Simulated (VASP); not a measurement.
# InSb (Pmmn) in VASP: a series of runs

Runs on InSb. Level: PBE. Tasks: single point.

Everything below comes from runs of VASP 6.6.1. Logs are shortened: lines on timing, memory, paths and dates and some standing lists are left out, and cuts for length are marked.

## 1. The cell of the first run

It takes space group Pmmn (No. 59, orthorhombic). The conventional cell has a = 5.920 Å, b = 5.938 Å, c = 3.222 Å, α = 90.00°, β = 90.00°, γ = 90.00°. In (site symmetry mm2) has 8 Sb at 3.09 to 3.79 Å and 6 In at 3.22 to 4.19 Å within 4.2 Å. Sb (site symmetry mm2) has 8 In at 3.09 to 3.79 Å and 2 Sb at 3.22 Å within 4.1 Å.

## 2. Single point, PBE

Input file INCAR:

```
  PREC = Accurate
  ENCUT = 500
  EDIFF = 1E-6
  ISMEAR = 0
  SIGMA = 0.05
  LREAL = False
  LASPH = True
  NELM = 120
  ALGO = Normal
  ISIF = 2
  LWAVE = False
  LCHARG = True
  GGA = PE
  LELF = True
  LVHAR = True
  NBANDS = 26
  GGA_COMPAT = False
```

Input file KPOINTS:

```
regular mesh
0
Gamma
  4 4 7
```

Input file POSCAR:

```
InSb
1.0
    5.9204200000      0.0000000000      0.0000000000
    0.0000000000      5.9380040000      0.0000000000
    0.0000000000      0.0000000000      3.2224990000
In Sb
2 2
Direct
    0.0000000000      0.0000000000      0.0088050000
    0.5000000000      0.5000000000      0.9911950000
    0.0000000000      0.5000000000      0.2769970000
    0.5000000000      0.0000000000      0.7230030000
```

Potentials or basis: VASP PAW PBE potentials, release 64 (In_d, Sb).

The run is started by

```sh
cat potpaw_PBE.64/In_d/POTCAR potpaw_PBE.64/Sb/POTCAR > POTCAR
mpirun -np 1 vasp_std > vasp.out
```

OUTCAR:

```text
PREC = Accurate
   ENCUT = 500
   EDIFF = 1E-6
   ISMEAR = 0
   LREAL = False
   LASPH = True
   NELM = 120
   ISIF = 2
   GGA = PE

 ion  position               nearest neighbor table
   1  0.000  0.000  0.009-   3 3.09   3 3.09   4 3.10   4 3.10   4 3.75   4 3.75   3 3.79   3 3.79

   2  0.500  0.500  0.991-   4 3.09   4 3.09   3 3.10   3 3.10   3 3.75   3 3.75   4 3.79   4 3.79

   3  0.000  0.500  0.277-   1 3.09   1 3.09   2 3.10   2 3.10   2 3.75   2 3.75   1 3.79   1 3.79

   4  0.500  0.000  0.723-   2 3.09   2 3.09   1 3.10   1 3.10   1 3.75   1 3.75   2 3.79   2 3.79

  LATTYP: Found a simple orthorhombic cell.
 ALAT       =     3.2224990000
 B/A-ratio  =     1.8372139138
 C/A-ratio  =     1.8426705485

  Lattice vectors:

 A1 = (   0.0000000000,   0.0000000000,   3.2224990000)
 A2 = (   5.9204200000,   0.0000000000,   0.0000000000)
 A3 = (   0.0000000000,   5.9380040000,   0.0000000000)

Analysis of symmetry for initial positions (statically):
=====================================================================
 Subroutine PRICEL returns:
 Original cell was already a primitive cell.

 Routine SETGRP: Setting up the symmetry group for a
 simple orthorhombic supercell.

 Subroutine GETGRP returns: Found  8 space group operations
 (whereof  4 operations were pure point group operations)
 out of a pool of  8 trial point group operations.

The static configuration has the point symmetry C_2v.
 The point group associated with its full space group is D_2h.

Analysis of symmetry for dynamics (positions and initial velocities):
=====================================================================
 Subroutine PRICEL returns:
 Original cell was already a primitive cell.

 Routine SETGRP: Setting up the symmetry group for a
 simple orthorhombic supercell.

 Subroutine GETGRP returns: Found  8 space group operations
 (whereof  4 operations were pure point group operations)
 out of a pool of  8 trial point group operations.

The dynamic configuration has the point symmetry C_2v.
 The point group associated with its full space group is D_2h.

 Subroutine INISYM returns: Found  8 space group operations
 (whereof  4 operations are pure point group operations),
 and found     1 'primitive' translations

----------------------------------------------------------------------------------------

[... 83 lines left out ...]
   ions per type =               2   2
   NGX,Y,Z   is equivalent  to a cutoff of  13.48, 13.44, 12.38 a.u.
   NGXF,Y,Z  is equivalent  to a cutoff of  26.96, 26.88, 24.76 a.u.
 SYSTEM =  unknown system
   PREC   = accura    normal or accurate (medium, high low for compatibility)
   ISTART =      0    job   : 0-new  1-cont  2-samecut
   ICHARG =      2    charge: 1-file 2-atom 10-const
   ISPIN  =      1    spin polarized calculation?
   LNONCOLLINEAR =      F non collinear calculations
   LSORBIT =      F    spin-orbit coupling
   LASPH  =      T    aspherical Exc in radial PAW
   ENCUT  =  500.0 eV  36.75 Ry    6.06 a.u.  10.79 10.83  5.88*2*pi/ulx,y,z
   NELM   =    120;   NELMIN=  2; NELMDL= -5     # of ELM steps
   EDIFF  = 0.1E-05   stopping-criterion for ELM
   LREAL  =      F    real-space projection
[... 7 lines left out ...]
   TEBEG  =    0.0;   TEEND  =   0.0 temperature during run
   PSTRESS=    0.0 pullay stress
   NELECT =      36.0000    total number of electrons
   NUPDOWN=      -1.0000    fix difference up-down
   EMIN   =  10.00;   EMAX   =-10.00  energy-range for DOS
   EFERMI =   0.00;   METHOD = LEGACY
   ISMEAR =     0;   SIGMA  =   0.05  broadening in eV -4-tet -1-fermi 0-gaus
   EFERMI_NEDOS =   21; number of points for ismear=-14 and -15
   IALGO  =     38    algorithm
   IMIX   =      4    mixing-type and parameters
     AMIX     =   0.40;   BMIX     =  1.00
     AMIX_MAG =   1.60;   BMIX_MAG =  1.00
  volume/ion in A,a.u.               =      28.32       191.13
  Fermi-wavevector in a.u.,A,eV,Ry     =   1.117156  2.111118 16.980574  1.248037
  Thomas-Fermi vector in A             =   2.253776
   LORBIT       =      0    0 simple, 1 ext, 2 COOP (PROOUT), +10 PAW based schemes
   GGA     = PE    functional components
   LHFCALC =     F    Hartree Fock is set to
   AEXX    =    0.0000 exact exchange contribution
   IVDW    =     0    specifies the selected vdW correction
   LEPSILON=     F    determine dielectric tensor
   LRPA    =     F    only Hartree local field effects (RPA)
 non-spin polarized calculation
 Gauss-broadening in eV      SIGMA  =   0.05
  energy-cutoff  :      500.00
  volume of cell :      113.29
 maximum number of plane-waves:      2904
 NGX is ok and might be reduce to    48

 number of electron      36.0000004 magnetization

 Free energy of the ion-electron system (eV)
  ---------------------------------------------------
  ext. energy  EPLUGINS =         0.00000000
  ---------------------------------------------------
  free energy    TOTEN  =       -13.46770382 eV

  energy without entropy =      -13.46626813  energy(sigma->0) =      -13.46698597

 E-fermi :   7.0865     XC(G=0):  -9.8733

 val. band max:        7.0640278771   @ k =   0.0000   0.0000   0.4286
 cond. band min:       7.1315153666   @ k =   0.0000   0.2500   0.1429
 fundamental gap:      0.0674874895
 Fermi energy:         7.0864644390

 k-point     1 :       0.0000    0.0000    0.0000
  band No.  band energies     occupation
      1      -7.6886      2.00000
      2      -7.6575      2.00000
      3      -7.5758      2.00000
      4      -7.4637      2.00000
      5      -7.4467      2.00000
      6      -7.3870      2.00000
[... 685 lines left out ...]
     25      12.2069      0.00000
     26      12.2069      0.00000

 [... further k-points ...]
[... 5 lines left out ...]
  --------------------------------------------------------------------------------------
  -------------------------------------------------------------------------------------
  Total       -0.0091526     -0.0664855      0.2193767      0.0000000      0.0000000      0.0000000
  in kB       -0.1294398     -0.9402678      3.1025255      0.0000000      0.0000000      0.0000000
  external PRESSURE =       0.6776060 kB  Pullay stress =       0.0000000 kB

 VOLUME and BASIS-vectors are now :
 -----------------------------------------------------------------------------
  energy-cutoff  :      500.00
  volume of cell :      113.29
      direct lattice vectors                 reciprocal lattice vectors
     5.920420000  0.000000000  0.000000000     0.168906936  0.000000000  0.000000000
     0.000000000  5.938004000  0.000000000     0.000000000  0.168406758  0.000000000
     0.000000000  0.000000000  3.222499000     0.000000000  0.000000000  0.310318172

 POSITION                                       TOTAL-FORCE (eV/Angst)
 -----------------------------------------------------------------------------------
      0.00000      0.00000      0.02837         0.000000      0.000000     -0.007167
      2.96021      2.96900      3.19412         0.000000      0.000000      0.007167
      0.00000      2.96900      0.89262         0.000000      0.000000     -0.011556
      2.96021      0.00000      2.32988         0.000000      0.000000      0.011556
 -----------------------------------------------------------------------------------
    total drift:                                0.000000      0.000000      0.000000

  FREE ENERGIE OF THE ION-ELECTRON SYSTEM (eV)
  ---------------------------------------------------
  free  energy   TOTEN  =       -13.4677038170 eV

  energy  without entropy=      -13.4662681287  energy(sigma->0) =      -13.46698597
```

OSZICAR:

```text
N       E                     dE             d eps       ncg     rms          rms(c)
DAV:   1     0.283402880888E+03    0.28340E+03   -0.15273E+04  1872   0.144E+03
DAV:   2     0.108042326886E+02   -0.27260E+03   -0.26620E+03  1950   0.358E+02
DAV:   3    -0.125902490890E+02   -0.23394E+02   -0.23000E+02  2372   0.119E+02
DAV:   4    -0.135002835362E+02   -0.91003E+00   -0.90538E+00  2212   0.246E+01
DAV:   5    -0.135518684771E+02   -0.51585E-01   -0.51581E-01  2832   0.535E+00    0.424E+00
DAV:   6    -0.134720933520E+02    0.79775E-01   -0.18542E-01  2570   0.545E+00    0.237E+00
DAV:   7    -0.134685244670E+02    0.35689E-02   -0.65882E-02  2462   0.232E+00    0.490E-01
DAV:   8    -0.134676147218E+02    0.90975E-03   -0.10261E-02  2298   0.111E+00    0.175E-01
DAV:   9    -0.134677061633E+02   -0.91441E-04   -0.10567E-03  2380   0.346E-01    0.737E-02
DAV:  10    -0.134677008786E+02    0.52847E-05   -0.13095E-04  2790   0.120E-01    0.308E-02
DAV:  11    -0.134677033641E+02   -0.24855E-05   -0.13682E-05  2122   0.279E-02    0.141E-02
DAV:  12    -0.134677038170E+02   -0.45288E-06   -0.70167E-07  1110   0.629E-03
   1 F= -.13467704E+02 E0= -.13466986E+02  d E =-.143569E-02
```

stdout:

```text
POSCAR found type information on POSCAR InSb
 POSCAR found :  2 types and       4 ions
 scaLAPACK will be used
 LDA part: xc-table for (Slater+PW92), standard interpolation
 POSCAR, INCAR and KPOINTS ok, starting setup
 FFT: planning ... GRIDC
 FFT: planning ... GRID_SOFT
 FFT: planning ... GRID
 WAVECAR not read
 entering main loop
```

Run time: 1.8 min. Hardware: 1 thread of Intel Xeon 8259CL, shared host; peak memory 0.27 GiB.

What came out:

```
Free energy            : -13.4677 eV
Pressure               : 0.1 GPa
Largest force          : 0.012 eV/Å
Band gap on the k mesh : zero (bands 18 and 19 overlap by 2.52 eV)
```

Forces in eV/Å, atoms in the order of the input:
```
In   0.000  0.000 -0.007
In   0.000  0.000  0.007
Sb   0.000  0.000 -0.012
Sb   0.000  0.000  0.012
```

Caveat: spin-orbit coupling is left out, which moves the levels of the heavy elements.

## 3. Single point, PBE

Input file INCAR:

```
SYSTEM = InSb
PREC = Accurate ; ENCUT = 500
EDIFF = 1E-6 ; ISMEAR = 0
SIGMA = 0.1 ; LREAL = .FALSE.
LASPH = .TRUE. ; NELM = 120
ALGO = Normal ; ISIF = 2
LWAVE = .FALSE. ; LCHARG = .TRUE.
GGA = PE ; LELF = .TRUE.
LVHAR = .TRUE. ; NBANDS = 26
GGA_COMPAT = .FALSE.
```

Input file KPOINTS:

```
regular mesh
0
G
  4 4 7
  0 0 0
```

POSCAR is that of step 2.

Potentials or basis: VASP PAW PBE potentials, release 64 (In_d, Sb).

The run is started by

```sh
cat potpaw_PBE.64/In_d/POTCAR potpaw_PBE.64/Sb/POTCAR > POTCAR
mpirun -np 1 vasp_std > vasp.out
```

Wall time 2.1 min (1 thread of Intel Xeon 8259CL, shared host); peak memory 0.27 GiB.

It converged, with:

```
Free energy            : -13.4704 eV
Pressure               : 0.1 GPa
Largest force          : 0.012 eV/Å
Band gap on the k mesh : zero (bands 18 and 19 overlap by 2.52 eV)
```

Forces on the atoms (eV/Å):
```
In   0.000  0.000 -0.007
In   0.000  0.000  0.007
Sb   0.000  0.000 -0.012
Sb   0.000  0.000  0.012
```

Stress tensor (GPa, compression positive):
```
-0.02  0.00  0.00
 0.00 -0.08  0.00
 0.00  0.00  0.34
```

Levels at points of the mesh, in eV from the Fermi level:
| k point | band 15 | band 16 | band 17 | band 18 | band 19 | band 20 | band 21 | band 22 |
| --- | --- | --- | --- | --- | --- | --- | --- | --- |
| (0.00, 0.00, 0.00) | -4.54 | -3.39 | -2.00 | -1.99 | 3.25 | 3.72 | 4.56 | 5.90 |
| (0.50, 0.00, 0.00) | -3.55 | -3.55 | 0.18 | 0.18 | 3.08 | 3.08 | 4.23 | 4.23 |
| (0.00, 0.50, 0.00) | -3.54 | -3.54 | 0.14 | 0.14 | 3.06 | 3.06 | 4.22 | 4.22 |
| (0.50, 0.50, 0.00) | -0.41 | -0.41 | 1.52 | 1.52 | 1.76 | 1.76 | 1.89 | 1.89 |

Caveat: spin-orbit coupling is left out, which moves the levels of the heavy elements.

The gap in the log of VASP goes by the Fermi energy; the results here count the filled bands.